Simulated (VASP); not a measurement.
# Os (P6_3/mmc) in VASP: single point with PBEsol

Aim: the single point of Os with PBEsol.

Everything below comes from runs of VASP 6.6.1. Logs are shortened: lines on timing, memory, paths and dates and some standing lists are left out, and cuts for length are marked.

## 1. The cell of the first run

Symmetry: P6_3/mmc, No. 194, hexagonal system. The conventional cell has a = 2.727 Å, b = 2.727 Å, c = 4.314 Å, α = 90.00°, β = 90.00°, γ = 120.00°. Within 3.5 Å of Os (site symmetry -6m2) lie 12 Os at 2.67 to 2.73 Å.

## 2. Single point, PBEsol

Input file INCAR:

```
SYSTEM = Os
ALGO = Normal
EDIFF = 1E-6
ENCUT = 600
GGA = PS
GGA_COMPAT = .False.
ISIF = 2
ISMEAR = 0
LASPH = .True.
LCHARG = .True.
LELF = .True.
LREAL = .False.
LVHAR = .True.
LWAVE = .False.
NBANDS = 15
NELM = 120
PREC = Accurate
SIGMA = 0.05
```

Input file KPOINTS:

```
k-points
0
Gamma
  18 18 10
  0 0 0
```

Input file POSCAR:

```
Os
1.0
    2.7267154373      0.0000000000      0.0000000000
   -1.3633577186      2.3614048376      0.0000000000
    0.0000000000      0.0000000000      4.3140908424
Os
2
Direct
    0.3333333333      0.6666666667      0.7500000000
    0.6666666667      0.3333333333      0.2500000000
```

Potentials or basis: VASP PAW PBE potentials, release 64 (Os).

Command:

```bash
$ cat potpaw_PBE.64/Os/POTCAR > POTCAR
$ mpirun -np 1 vasp_std > vasp.out
```

OUTCAR:

```text
SYSTEM = Os
   EDIFF = 1E-6
   ENCUT = 600
   GGA = PS
   ISIF = 2
   ISMEAR = 0
   LASPH = .True.
   LREAL = .False.
   NELM = 120
   PREC = Accurate

 ion  position               nearest neighbor table
   1  0.333  0.667  0.750-   2 2.67   2 2.67   2 2.67   2 2.67   2 2.67   2 2.67
   2  0.667  0.333  0.250-   1 2.67   1 2.67   1 2.67   1 2.67   1 2.67   1 2.67

  LATTYP: Found a hexagonal cell.
 ALAT       =     2.7267154373
 C/A-ratio  =     1.5821566062

  Lattice vectors:

 A1 = (   2.7267154373,   0.0000000000,   0.0000000000)
 A2 = (  -1.3633577186,   2.3614048376,   0.0000000000)
 A3 = (   0.0000000000,   0.0000000000,   4.3140908424)

Analysis of symmetry for initial positions (statically):
=====================================================================
 Subroutine PRICEL returns:
 Original cell was already a primitive cell.

 Routine SETGRP: Setting up the symmetry group for a
 hexagonal supercell.

 Subroutine GETGRP returns: Found 24 space group operations
 (whereof 12 operations were pure point group operations)
 out of a pool of 24 trial point group operations.

The static configuration has the point symmetry D_3d.
 The point group associated with its full space group is D_6h.

Analysis of symmetry for dynamics (positions and initial velocities):
=====================================================================
 Subroutine PRICEL returns:
 Original cell was already a primitive cell.

 Routine SETGRP: Setting up the symmetry group for a
 hexagonal supercell.

 Subroutine GETGRP returns: Found 24 space group operations
 (whereof 12 operations were pure point group operations)
 out of a pool of 24 trial point group operations.

The dynamic configuration has the point symmetry D_3d.
 The point group associated with its full space group is D_6h.

 Subroutine INISYM returns: Found 24 space group operations
 (whereof 12 operations are pure point group operations),
 and found     1 'primitive' translations

----------------------------------------------------------------------------------------

                                     Primitive cell

  volume of cell :      27.7779

  direct lattice vectors                    reciprocal lattice vectors
     2.726715437  0.000000000  0.000000000     0.366741607  0.211738365  0.000000000
    -1.363357719  2.361404838  0.000000000     0.000000000  0.423476730  0.000000000
     0.000000000  0.000000000  4.314090842     0.000000000  0.000000000  0.231798550

  length of vectors
     2.726715437  2.726715437  4.314090842     0.423476730  0.423476730  0.231798550

  position of ions in fractional coordinates (direct lattice)
     0.333333333  0.666666667  0.750000000
     0.666666667  0.333333333  0.250000000

  ion indices of the primitive-cell ions
   primitive index   ion index
                 1           1
                 2           2

----------------------------------------------------------------------------------------

 KPOINTS: k-points

Automatic generation of k-mesh.
 Grid dimensions read from file:
 generate k-points for:   18   18   10

 Generating k-lattice:

  Cartesian coordinates                     Fractional coordinates (reciprocal lattice)
     0.020374534  0.011763243  0.000000000     0.055555556 -0.000000000  0.000000000
     0.000000000  0.023526485  0.000000000     0.000000000  0.055555556  0.000000000
     0.000000000  0.000000000  0.023179855     0.000000000  0.000000000  0.100000000

  Length of vectors
     0.023526485  0.023526485  0.023179855

  Shift w.r.t. Gamma in fractional coordinates (k-lattice)
     0.000000000  0.000000000  0.000000000

 Subroutine IBZKPT returns following result:
 ===========================================

 Found    222 irreducible k-points:

 Following reciprocal coordinates:
            Coordinates               Weight
  0.000000  0.000000  0.000000      1.000000
  0.055556  0.000000  0.000000      6.000000
  0.111111  0.000000  0.000000      6.000000
  0.166667  0.000000  0.000000      6.000000
  0.222222  0.000000  0.000000      6.000000
  0.277778  0.000000  0.000000      6.000000
[... 16 lines left out ...]
  0.333333  0.111111  0.000000     12.000000
  0.388889  0.111111  0.000000     12.000000
 [... further k-points ...]
   k-points           NKPTS =    222   k-points in BZ     NKDIM =    222   number of bands    NBANDS=     15
   number of dos      NEDOS =    301   number of ions     NIONS =      2
   total plane-waves  NPLWV =  20736
   dimension x,y,z NGX =    24 NGY =   24 NGZ =   36
   dimension x,y,z NGXF=    48 NGYF=   48 NGZF=   72
   ions per type =               2
   NGX,Y,Z   is equivalent  to a cutoff of  14.63, 14.63, 13.87 a.u.
   NGXF,Y,Z  is equivalent  to a cutoff of  29.27, 29.27, 27.75 a.u.
 SYSTEM =  Os
   PREC   = accura    normal or accurate (medium, high low for compatibility)
   ISTART =      0    job   : 0-new  1-cont  2-samecut
   ICHARG =      2    charge: 1-file 2-atom 10-const
   ISPIN  =      1    spin polarized calculation?
   LNONCOLLINEAR =      F non collinear calculations
   LSORBIT =      F    spin-orbit coupling
   LASPH  =      T    aspherical Exc in radial PAW
   ENCUT  =  600.0 eV  44.10 Ry    6.64 a.u.   5.45  5.45  8.62*2*pi/ulx,y,z
   NELM   =    120;   NELMIN=  2; NELMDL= -5     # of ELM steps
   EDIFF  = 0.1E-05   stopping-criterion for ELM
   LREAL  =      F    real-space projection
   EDIFFG = 0.1E-04   stopping-criterion for IOM
   NSW    =      0    number of steps for IOM
   IBRION =     -1    ionic relax: 0-MD 1-quasi-New 2-CG
   NFREE  =      0    steps in history (QN), initial steepest desc. (CG)
   ISIF   =      2    stress and relaxation
   ISYM   =      2    0-nonsym 1-usesym 2-fastsym
   POTIM  = 0.5000    time-step for ionic-motion
   TEBEG  =    0.0;   TEEND  =   0.0 temperature during run
   PSTRESS=    0.0 pullay stress
   NELECT =      16.0000    total number of electrons
   NUPDOWN=      -1.0000    fix difference up-down
   EMIN   =  10.00;   EMAX   =-10.00  energy-range for DOS
   EFERMI =   0.00;   METHOD = LEGACY
   ISMEAR =     0;   SIGMA  =   0.05  broadening in eV -4-tet -1-fermi 0-gaus
   EFERMI_NEDOS =   21; number of points for ismear=-14 and -15
   IALGO  =     38    algorithm
   IMIX   =      4    mixing-type and parameters
     AMIX     =   0.40;   BMIX     =  1.00
     AMIX_MAG =   1.60;   BMIX_MAG =  1.00
  volume/ion in A,a.u.               =      13.89        93.73
  Fermi-wavevector in a.u.,A,eV,Ry     =   1.362119  2.574031 25.243808  1.855368
  Thomas-Fermi vector in A             =   2.488636
   LORBIT       =      0    0 simple, 1 ext, 2 COOP (PROOUT), +10 PAW based schemes
   GGA     = PS    functional components
   LHFCALC =     F    Hartree Fock is set to
   AEXX    =    0.0000 exact exchange contribution
   IVDW    =     0    specifies the selected vdW correction
   LEPSILON=     F    determine dielectric tensor
   LRPA    =     F    only Hartree local field effects (RPA)
 non-spin polarized calculation
 Gauss-broadening in eV      SIGMA  =   0.05
  energy-cutoff  :      600.00
  volume of cell :       27.78
 maximum number of plane-waves:       965
 NGX is ok and might be reduce to    24

 number of electron      16.0000001 magnetization

 Free energy of the ion-electron system (eV)
  ---------------------------------------------------
  ext. energy  EPLUGINS =         0.00000000
  ---------------------------------------------------
  free energy    TOTEN  =       -24.48372186 eV

  energy without entropy =      -24.48193029  energy(sigma->0) =      -24.48282607

 E-fermi :   9.4126     XC(G=0): -14.1945

 val. band max:        9.4066101840   @ k =   0.2222   0.0556   0.3000
 cond. band min:       9.4254749120   @ k =   0.4444   0.1111   0.4000
 fundamental gap:      0.0188647280
 Fermi energy:         9.4125582118

 k-point     1 :       0.0000    0.0000    0.0000
  band No.  band energies     occupation
      1      -1.6445      2.00000
      2       1.5202      2.00000
      3       6.3154      2.00000
      4       6.3154      2.00000
      5       6.5577      2.00000
      6       7.1673      2.00000
      7       7.1673      2.00000
      8       7.8484      2.00000
      9       7.8484      2.00000
     10       9.3959      1.36180
     11      11.1286      0.00000
     12      11.1286      0.00000
     13      18.5262      0.00000
     14      23.4557      0.00000
     15      26.1735      0.00000

 k-point     2 :       0.0556    0.0000    0.0000
  band No.  band energies     occupation
      1      -1.5177      2.00000
      2       1.6340      2.00000
      3       6.0216      2.00000
      4       6.4274      2.00000
      5       6.8162      2.00000
      6       7.0894      2.00000
      7       7.2720      2.00000
      8       7.6934      2.00000
      9       7.7562      2.00000
     10       8.7982      2.00000
     11      11.1931      0.00000
     12      11.9126      0.00000
     13      18.5176      0.00000
     14      23.7215      0.00000
     15      26.3415      0.00000

 k-point     3 :       0.1111    0.0000    0.0000
  band No.  band energies     occupation
      1      -1.1478      2.00000
      2       1.9526      2.00000
      3       5.5947      2.00000
      4       6.7592      2.00000
      5       6.8489      2.00000
      6       7.0671      2.00000
      7       7.2164      2.00000
      8       7.5122      2.00000
      9       7.5813      2.00000
     10       8.1675      2.00000
     11      11.3565      0.00000
     12      13.2717      0.00000
     13      18.4715      0.00000
     14      24.4460      0.00000
     15      26.7819      0.00000
[... 343 lines left out ...]
 k-point    23 :       0.3333    0.1111    0.0000
  band No.  band energies     occupation
      1       2.3672      2.00000
      2       2.7462      2.00000
      3       3.2329      2.00000
      4       5.3907      2.00000
      5       5.8129      2.00000
      6       6.9264      2.00000
      7       7.1264      2.00000
      8      10.1854      0.00000
      9      11.0109      0.00000
     10      11.9206      0.00000
     11      12.3557      0.00000
     12      17.9709      0.00000
     13      18.5574      0.00000
     14      20.8635      0.00000
     15      21.0265      0.00000

 k-point    24 :       0.3889    0.1111    0.0000
  band No.  band energies     occupation
      1       2.5132      2.00000
      2       2.6312      2.00000
      3       2.9632      2.00000
      4       5.7598      2.00000
      5       5.8520      2.00000
      6       6.7485      2.00000
      7       7.4543      2.00000
      8      11.0219      0.00000
      9      11.4684      0.00000
     10      11.9501      0.00000
     11      13.3803      0.00000
     12      16.4204      0.00000
     13      18.8729      0.00000
     14      19.9634      0.00000
     15      21.7363      0.00000

 [... further k-points ...]

------------------------ aborting loop because EDIFF is reached ----------------------------------------

  FORCE on cell =-STRESS in cart. coord.  units (eV):
  Direction    XX          YY          ZZ          XY          YZ          ZX
  --------------------------------------------------------------------------------------
  -------------------------------------------------------------------------------------
  Total        0.1215135      0.1215135      0.1098709      0.0000000      0.0000000      0.0000000
  in kB        7.0086721      7.0086721      6.3371475      0.0000000      0.0000000      0.0000000
  external PRESSURE =       6.7848305 kB  Pullay stress =       0.0000000 kB

 VOLUME and BASIS-vectors are now :
 -----------------------------------------------------------------------------
  energy-cutoff  :      600.00
  volume of cell :       27.78
      direct lattice vectors                 reciprocal lattice vectors
     2.726715437  0.000000000  0.000000000     0.366741607  0.211738365  0.000000000
    -1.363357719  2.361404838  0.000000000     0.000000000  0.423476730  0.000000000
     0.000000000  0.000000000  4.314090842     0.000000000  0.000000000  0.231798550

 POSITION                                       TOTAL-FORCE (eV/Angst)
 -----------------------------------------------------------------------------------
     -0.00000      1.57427      3.23557        -0.000000      0.000000      0.000000
      1.36336      0.78713      1.07852         0.000000     -0.000000      0.000000
 -----------------------------------------------------------------------------------
    total drift:                               -0.000000      0.000000     -0.000000

  FREE ENERGIE OF THE ION-ELECTRON SYSTEM (eV)
  ---------------------------------------------------
  free  energy   TOTEN  =       -24.4837218573 eV

  energy  without entropy=      -24.4819302876  energy(sigma->0) =      -24.48282607
```

Run time: 54 s. Hardware: 1 thread of Intel Xeon 8481C, shared host; peak memory 0.23 GiB.

What came out:

```yaml
Free_energy: -24.4837 eV
Pressure: 0.7 GPa
Band_gap_on_the_k_mesh: zero (bands 8 and 9 overlap by 4.00 eV)
```

Caveat: the PAW data sets were made with another functional, which shifts forces and pressure a little; spin-orbit coupling is left out, which moves the levels of the heavy elements.
